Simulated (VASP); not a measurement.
# GaN (F-43m) in VASP: further runs, part 2 of 2

VASP 6.6.1.

### 4 Elastic constants, LDA

This run uses another cell than the first one, of 10.70 Å³/atom.

INCAR reads:

```
SYSTEM = GaN
  PREC = Accurate
  ENCUT = 600
  EDIFF = 1E-8
  ISMEAR = 0
  SIGMA = 0.01
  LREAL = .FALSE.
  LASPH = .TRUE.
  NELM = 100
  ALGO = Normal
  ISIF = 3
  LWAVE = .FALSE.
  LCHARG = .FALSE.
  IBRION = 6
  NFREE = 2
  POTIM = 0.015
  NSW = 1
```

KPOINTS reads:

```
regular mesh
0
G
  10 10 10
  0 0 0
```

POSCAR reads:

```
GaN
1.0
    0.0000000000      2.2038781765      2.2038781765
    2.2038781765      0.0000000000      2.2038781765
    2.2038781765      2.2038781765      0.0000000000
Ga N
1 1
Direct
    0.0000000000      0.0000000000      0.0000000000
    0.2500000000      0.2500000000      0.2500000000
```

Potentials or basis: VASP PAW LDA potentials, release 64 (Ga_d, N).

Run with:

```sh
$ cat potpaw_LDA.64/Ga_d/POTCAR potpaw_LDA.64/N/POTCAR > POTCAR
$ mpirun -np 1 vasp_std > vasp.out
```

OUTCAR:

```text
SYSTEM = GaN
   PREC = Accurate
   ENCUT = 600
   EDIFF = 1E-8
   ISMEAR = 0
   LREAL = .FALSE.
   LASPH = .TRUE.
   NELM = 100
   ISIF = 3
   IBRION = 6
   NFREE = 2
   POTIM = 0.015
   NSW = 1

 ion  position               nearest neighbor table
   1  0.000  0.000  0.000-   2 1.91   2 1.91   2 1.91   2 1.91
   2  0.250  0.250  0.250-   1 1.91   1 1.91   1 1.91   1 1.91

  LATTYP: Found a face centered cubic cell.
 ALAT       =     4.4077563530

  Lattice vectors:

 A1 = (   0.0000000000,   2.2038781765,   2.2038781765)
 A2 = (   2.2038781765,   0.0000000000,   2.2038781765)
 A3 = (   2.2038781765,   2.2038781765,   0.0000000000)

Analysis of symmetry for initial positions (statically):
=====================================================================
 Subroutine PRICEL returns:
 Original cell was already a primitive cell.

 Routine SETGRP: Setting up the symmetry group for a
 face centered cubic supercell.

 Subroutine GETGRP returns: Found 24 space group operations
 (whereof 24 operations were pure point group operations)
 out of a pool of 48 trial point group operations.

The static configuration has the point symmetry T_d .

Analysis of symmetry for dynamics (positions and initial velocities):
=====================================================================
 Subroutine PRICEL returns:
 Original cell was already a primitive cell.

 Routine SETGRP: Setting up the symmetry group for a
 face centered cubic supercell.

 Subroutine GETGRP returns: Found 24 space group operations
 (whereof 24 operations were pure point group operations)
 out of a pool of 48 trial point group operations.

The dynamic configuration has the point symmetry T_d .

 Subroutine INISYM returns: Found 24 space group operations
 (whereof 24 operations are pure point group operations),
 and found     1 'primitive' translations

----------------------------------------------------------------------------------------

                                     Primitive cell

  volume of cell :      21.4088

  direct lattice vectors                    reciprocal lattice vectors
     0.000000000  2.203878176  2.203878176    -0.226872794  0.226872794  0.226872794
     2.203878176  0.000000000  2.203878176     0.226872794 -0.226872794  0.226872794
     2.203878176  2.203878176  0.000000000     0.226872794  0.226872794 -0.226872794

  length of vectors
     3.116754407  3.116754407  3.116754407     0.392955206  0.392955206  0.392955206

  position of ions in fractional coordinates (direct lattice)
     0.000000000  0.000000000  0.000000000
     0.250000000  0.250000000  0.250000000

  ion indices of the primitive-cell ions
   primitive index   ion index
[... 305 lines left out ...]

 number of electron      17.9999998 magnetization

 Free energy of the ion-electron system (eV)
  ---------------------------------------------------
  ext. energy  EPLUGINS =         0.00000000
  ---------------------------------------------------
  free energy    TOTEN  =       -13.92203079 eV

  energy without entropy =      -13.92203079  energy(sigma->0) =      -13.92203079

 E-fermi :   5.9664     XC(G=0): -12.4790

 val. band max:        5.8236670819   @ k =   0.0000   0.0000   0.0000
 cond. band min:       7.9770365535   @ k =   0.0000   0.0000   0.0000
 fundamental gap:      2.1533694716
 Fermi energy:         5.9664004010

 k-point     1 :       0.0000    0.0000    0.0000
  band No.  band energies     occupation
      1     -10.6097      2.00000
      2      -7.8476      2.00000
      3      -7.8403      2.00000
      4      -7.8341      2.00000
      5      -7.4496      2.00000
      6      -7.4495      2.00000
      7       5.7660      2.00000
      8       5.7963      2.00000
      9       5.8237      2.00000
     10       7.9770      0.00000
     11      16.3010      0.00000
     12      16.3236      0.00000
     13      16.3489      0.00000
[... 354 lines left out ...]
  band No.  band energies     occupation
      1      -9.4432      2.00000
      2      -7.7016      2.00000
      3      -7.5679      2.00000
      4      -7.5657      2.00000
      5      -7.3761      2.00000
      6      -6.5045      2.00000
      7       0.5776      2.00000
      8       3.0969      2.00000
      9       3.4236      2.00000
     10      10.2555      0.00000
     11      13.2635      0.00000
     12      16.8043      0.00000
     13      19.0787      0.00000

 [... further k-points ...]

------------------------ aborting loop because EDIFF is reached ----------------------------------------

  FORCE on cell =-STRESS in cart. coord.  units (eV):
  Direction    XX          YY          ZZ          XY          YZ          ZX
  --------------------------------------------------------------------------------------
  -------------------------------------------------------------------------------------
  Total        1.0870838      1.0926712      1.0926712      0.0000000      0.1713073      0.0000000
  in kB       81.3543641     81.7725120     81.7725120      0.0000000     12.8201642      0.0000000
  external PRESSURE =      81.6331294 kB  Pullay stress =       0.0000000 kB
[... 17 lines left out ...]
  FREE ENERGIE OF THE ION-ELECTRON SYSTEM (eV)
  ---------------------------------------------------
  free  energy   TOTEN  =       -13.9220307950 eV

  energy  without entropy=      -13.9220307950  energy(sigma->0) =      -13.92203079

 INTERNAL STRAIN TENSORS FROM STRAINED CELLS
 ============================================

 INTERNAL STRAIN TENSOR FOR ION    1 for displacements in x,y,z  (eV/Angst):
          X           Y           Z          XY          YZ          ZX
  --------------------------------------------------------------------------------
  x    -0.00000     0.00000     0.00000     0.00000    11.42314    -0.00000
  y     0.00000    -0.00000     0.00000     0.00000    -0.00000    11.42435
  z     0.00000     0.00000    -0.00000    11.42164    -0.00000     0.00000

 INTERNAL STRAIN TENSORS FROM DISPLACED ATOMS
 ============================================

 INTERNAL STRAIN TENSOR FOR ION    1 for displacements in x,y,z  (eV/Angst):
          X           Y           Z          XY          YZ          ZX
  --------------------------------------------------------------------------------
  x    -0.00000     0.00000     0.00000     0.00000    11.41286     0.00000
  y     0.00000    -0.00000     0.00000     0.00000     0.00000    11.41286
  z     0.00000     0.00000    -0.00000    11.41286     0.00000     0.00000

 INTERNAL STRAIN TENSOR FOR ION    2 for displacements in x,y,z  (eV/Angst):
          X           Y           Z          XY          YZ          ZX
  --------------------------------------------------------------------------------
  x     0.00000    -0.00000    -0.00000     0.00000   -11.41961     0.00000
  y    -0.00000     0.00000    -0.00000     0.00000     0.00000   -11.41961
  z    -0.00000    -0.00000     0.00000   -11.41961     0.00000     0.00000

 Eigenvectors and eigenvalues of the dynamical matrix
 ----------------------------------------------------

   1 f  =   17.524327 THz   110.108593 2PiTHz  584.548624 cm-1    72.474760 meV
             X         Y         Z           dx          dy          dz
      0.000000  0.000000  0.000000     0.200180   -0.356493   -0.000000
      1.101939  1.101939  1.101939    -0.446823    0.795732   -0.000000
[... 21 lines left out ...]
   6 f/i=    0.001608 THz     0.010104 2PiTHz    0.053640 cm-1     0.006650 meV
             X         Y         Z           dx          dy          dz
      0.000000  0.000000  0.000000    -0.037756    0.183857   -0.893091
      1.101939  1.101939  1.101939    -0.016915    0.082369   -0.400111

--------------------------------------------------------------------------------------------------------

 ELASTIC MODULI CONTR FROM IONIC RELAXATION (kBar)
 Direction    XX          YY          ZZ          XY          YZ          ZX
 --------------------------------------------------------------------------------
 XX          -0.0000      0.0000      0.0000     -0.0000      0.0000     -0.0000
 YY           0.0000     -0.0000      0.0000     -0.0000     -0.0000      0.0000
 ZZ           0.0000      0.0000     -0.0000      0.0000     -0.0000     -0.0000
 XY          -0.0000     -0.0000      0.0000   -665.8374      0.0000     -0.0000
 YZ           0.0000     -0.0000     -0.0000      0.0000   -665.8374      0.0000
 ZX          -0.0000      0.0000     -0.0000     -0.0000      0.0000   -665.8374
 --------------------------------------------------------------------------------

 TOTAL ELASTIC MODULI (kBar)
 Direction    XX          YY          ZZ          XY          YZ          ZX
 --------------------------------------------------------------------------------
 XX        3094.7478   1856.1139   1856.1139     -0.0000      0.0000      0.0000
 YY        1856.1139   3094.7478   1856.1139     -0.0000     -0.0000      0.0000
 ZZ        1856.1139   1856.1139   3094.7478      0.0000     -0.0000     -0.0000
 XY          -0.0000     -0.0000      0.0000   1650.8937      0.0000     -0.0000
 YZ           0.0000     -0.0000     -0.0000      0.0000   1650.8937      0.0000
 ZX           0.0000      0.0000     -0.0000     -0.0000      0.0000   1650.8937
 --------------------------------------------------------------------------------
```

stdout:

```text
POSCAR found type information on POSCAR GaN
 POSCAR found :  2 types and       2 ions
 scaLAPACK will be used
 LDA part: xc-table for (Slater(with rela. corr.)+CA(PZ))
 , standard interpolation
 POSCAR, INCAR and KPOINTS ok, starting setup
 FFT: planning ... GRIDC
 FFT: planning ... GRID_SOFT
 FFT: planning ... GRID
 WAVECAR not read
 entering main loop
 Found     2 degrees of freedom:
 Adding 6 more for cell shape distortion
 Finite differences POTIM= 0.01500 DOF=   8
 bond charge predicted
 Finite differences progress:
 bond charge predicted
 Finite differences progress:
 bond charge predicted
 Finite differences progress:
 bond charge predicted
 Finite differences progress:
 bond charge predicted
 Finite differences progress:
 bond charge predicted
 Finite differences progress:
 bond charge predicted
 Finite differences progress:
 bond charge predicted
 Finite differences progress:
 bond charge predicted
 Finite differences progress:
 bond charge predicted
 Finite differences progress:
 bond charge predicted
 Finite differences progress:
 bond charge predicted
 Finite differences progress:
 bond charge predicted
 Finite differences progress:
 bond charge predicted
 Finite differences progress:
 bond charge predicted
 Finite differences progress:
 bond charge predicted
 Finite differences progress:
```

Wall time 12 min (1 thread of AMD EPYC 7R13, shared host); peak memory 0.31 GiB.

What came out:

```yaml
Elastic_constants_C11_C12_C44: 318, 194, 165 GPa
Voigt_bulk_modulus: 235 GPa
Highest_phonon_frequency_at_Γ_LO-TO_splitting_left_out: 585 cm⁻¹
```

Phonon frequencies in cm⁻¹ (negative: imaginary):
| q point | frequencies |
| --- | --- |
| (0.000, 0.000, 0.000) | 0 0 0 585 585 585 |

Elastic tensor in Voigt notation (GPa, in the Cartesian axes of the cell as first typed):
```
318 194 194   0   0   0
194 318 194   0   0   0
194 194 318   0   0   0
  0   0   0 165   0   0
  0   0   0   0 165   0
  0   0   0   0   0 165
```

Clamped-ion elastic tensor (GPa):
```
318 194 194   0   0   0
194 318 194   0   0   0
194 194 318   0   0   0
  0   0   0 232   0   0
  0   0   0   0 232   0
  0   0   0   0   0 232
```

On the elastic constants: the cell is under a pressure of 8.1 GPa, the mean of the first three numbers on OUTCAR's first "in kB" line. That line isn't among those quoted here. By the convention of its IBRION = 6 tables, VASP leaves the pressure out of the nine constants of the upper-left block (C11, C12, …, C33). The slopes of stress against strain, which give the moduli and decide stability, include it. So 8.1 GPa was added to those nine, and the others, such as C44, are unchanged. That makes C11 318 GPa in place of 309, and the Voigt bulk modulus 235 GPa in place of 227. The table in the OUTCAR excerpt is as VASP printed it.

Caveat: the cell is under stress, which shifts elastic constants.

### 5 Elastic constants, LDA

This run uses another cell than the first one, of 10.85 Å³/atom.

INCAR reads:

```
PREC = Accurate
ENCUT = 600
EDIFF = 1E-8
ISMEAR = 0
SIGMA = 0.01
LREAL = False
LASPH = True
NELM = 60
ALGO = Normal
ISIF = 3
LWAVE = False
LCHARG = False
GGA = CA
NBANDS = 16
IBRION = 6
NFREE = 2
POTIM = 0.015
NSW = 1
```

KPOINTS reads:

```
Automatic mesh
0
Gamma
  10 10 10
```

POSCAR reads:

```
GaN
1.0
    0.0000000000      2.2136478995      2.2136478995
    2.2136478995      0.0000000000      2.2136478995
    2.2136478995      2.2136478995      0.0000000000
Ga N
1 1
Direct
    0.0000000000      0.0000000000      0.0000000000
    0.2500000000      0.2500000000      0.2500000000
```

Run with:

```sh
$ cat potpaw_LDA.64/Ga_d/POTCAR potpaw_LDA.64/N/POTCAR > POTCAR
$ mpirun -np 1 vasp_std > vasp.out
```

Wall time 16 min (1 thread of AMD EPYC 7R13, shared host); peak memory 0.33 GiB.

The run converged. Its results:

```
Elastic constants C11, C12, C44                         : 306, 181, 164 GPa
Voigt bulk modulus                                      : 222 GPa
Highest phonon frequency at Γ, LO-TO splitting left out : 573 cm⁻¹
```

Phonon frequencies in cm⁻¹ (negative: imaginary):
```csv
q point,frequencies
"(0.000, 0.000, 0.000)",0 0 0 573 573 573
```

Elastic tensor in Voigt notation (GPa, in the Cartesian axes of the cell as first typed):
```
306 181 181   0   0   0
181 306 181   0   0   0
181 181 306   0   0   0
  0   0   0 164   0   0
  0   0   0   0 164   0
  0   0   0   0   0 164
```

Clamped-ion elastic tensor (GPa):
```
306 181 181   0   0   0
181 306 181   0   0   0
181 181 306   0   0   0
  0   0   0 222   0   0
  0   0   0   0 222   0
  0   0   0   0   0 222
```

On the elastic constants: here the cell is under a pressure of 5.1 GPa, so 5.1 GPa was added to the nine constants of the upper-left block (C11, C12, …, C33). That makes C11 306 GPa in place of 301, and the Voigt bulk modulus 222 GPa in place of 217.

Caveat: the cell is under stress, which shifts elastic constants.
